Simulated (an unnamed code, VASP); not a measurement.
# Two plane-wave programs on HC20

```
CELL_PARAMETERS angstrom
7.20155 0.00000 0.00000
-3.31941 7.79078 0.00000
0.00000 0.00000 22.79168
ATOMIC_POSITIONS crystal
C 0.25011 0.16670 0.17550
C 0.25011 0.66670 0.17550
C 0.75011 0.16670 0.17550
C 0.75011 0.66670 0.17550
C 0.24989 0.33330 0.17550
C 0.24989 0.83330 0.17550
C 0.74989 0.33330 0.17550
C 0.74989 0.83330 0.17550
C 0.25011 0.41670 0.22913
C 0.25011 0.91670 0.22913
C 0.75011 0.41670 0.22913
C 0.75011 0.91670 0.22913
C 0.24989 0.08330 0.22913
C 0.24989 0.58330 0.22913
C 0.74989 0.08330 0.22913
C 0.74989 0.58330 0.22913
C 0.25005 0.16765 0.28273
C 0.25005 0.66765 0.28273
C 0.75005 0.16765 0.28273
C 0.75005 0.66765 0.28273
C 0.24995 0.33235 0.28273
C 0.24995 0.83235 0.28273
C 0.74995 0.33235 0.28273
C 0.74995 0.83235 0.28273
C 0.25006 0.41834 0.33654
C 0.25006 0.91834 0.33654
C 0.75006 0.41834 0.33654
C 0.75006 0.91834 0.33654
C 0.24994 0.08166 0.33654
C 0.24994 0.58166 0.33654
C 0.74994 0.08166 0.33654
C 0.74994 0.58166 0.33654
C 0.25019 0.17717 0.38574
C 0.25019 0.67717 0.38574
C 0.75019 0.17717 0.38574
C 0.75019 0.67717 0.38574
C 0.24981 0.32283 0.38574
C 0.24981 0.82283 0.38574
C 0.74981 0.32283 0.38574
C 0.74981 0.82283 0.38574
H 0.99981 0.28445 0.44761
H 0.99981 0.36121 0.44761
```

Alike in both runs: task single point; functional LDA; k mesh 4 × 4 × 1; occupations gaussian, width 0.05 eV; no spin polarisation.

|  | VASP | unnamed code |
| --- | --- | --- |
| version | VASP 6.6.1 | unnamed code |
| potentials or method | VASP PAW LDA potentials, release 64 (C, H) | scalar-relativistic, plane waves, PAW |
| plane-wave cutoff (eV) | 520 | 420 |
| valence electrons in the cell | 162 | 162 |

|  | VASP | unnamed code | unnamed code less VASP |
| --- | --- | --- | --- |
| gap on the k mesh at the Fermi level (eV) | 0.02 | 0.02 | -0.001 |
| least direct gap on the mesh (eV) | 0.02 | 0.03 | +0.001 |
| rms of the force components (eV/Å) | 1.904 | 1.909 | +0.0053 |

The unnamed code warns that its potentials were made for another functional, while VASP's fit it. LDA's correlation is that of Perdew and Zunger in VASP and of Perdew and Wang (1992) in the unnamed code. Atom by atom the forces differ by 0.030 eV/Å (rms over components).

Time and hardware:

|  | VASP | unnamed code |
| --- | --- | --- |
| wall time | not given | 85 s |
| run on | 1 MPI rank | 4 threads |
| processor | AMD EPYC 7R13 (Zen 3) | Arm Neoverse N1 |
| GPUs | 1 NVIDIA H100 GPU | none |
| launch command | `mpirun -np 1 vasp_std > vasp.out` | `dft run input.yaml --threads 4 --pin off --max-ram 12288MiB --backend cpu --events-out ev --progress --plain --runs-dir out` |

Each time is that of a single run on a shared host, so it is rough. A run may also have computed things that aren't shown. The unnamed code was a development build. These times show the scale of the cost.
